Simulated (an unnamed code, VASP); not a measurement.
# LiGeH3 in VASP and in the unnamed code

```
CELL_PARAMETERS angstrom
3.17424 0.00000 0.00000
0.00000 3.17424 0.00000
0.00000 0.00000 5.98847
ATOMIC_POSITIONS crystal
Li 0.00000 0.00000 0.50000
Ge 0.50000 0.50000 0.50000
H 0.00000 0.00000 0.21463
H 0.00000 0.00000 0.78537
H 0.00000 0.00000 0.00000
```

Alike in both runs: task relaxation of cell and atoms; functional PBE; k mesh 6 × 6 × 4; occupations gaussian, width 0.1 eV; no spin polarisation.

|  | VASP | unnamed code |
| --- | --- | --- |
| version | VASP 6.6.1 | unnamed code |
| potentials or method | VASP PAW PBE potentials, release 64 (Li_sv, Ge_d, H), cutoff 600 eV | scalar-relativistic, plane waves, PAW |
| valence electrons in the cell | 20 | 20 |

|  | VASP | unnamed code | unnamed code less VASP |
| --- | --- | --- | --- |
| gap on the k mesh at the Fermi level, each at its own relaxed structure (eV) | none | none | - |
| relaxed volume (Å³/atom) | 13.88 | 13.80 | -0.083 |
| relaxed length of the cell vector where the two differ most in proportion (Å) | 3.512 | 3.496 | -0.0160 |

A gap of «none» marks a metal or a gap that the smearing closes.

Noted on VASP's run: the cutoff is under 1.25 times that of the potentials, so the pressure is a little rough; the volume moved by over 15 %.

Time and hardware:

- unnamed code: 19 s of wall time on 1 thread of an Arm Neoverse V1, started by `dft run input.yaml --threads 1 --pin off --max-ram 2560MiB --backend cpu --events-out ev --progress --plain --runs-dir out`.

Each run was timed once on a shared host, so it is rough. The unnamed code's time covers its whole relaxation, of 8 steps. The unnamed code was a development build.
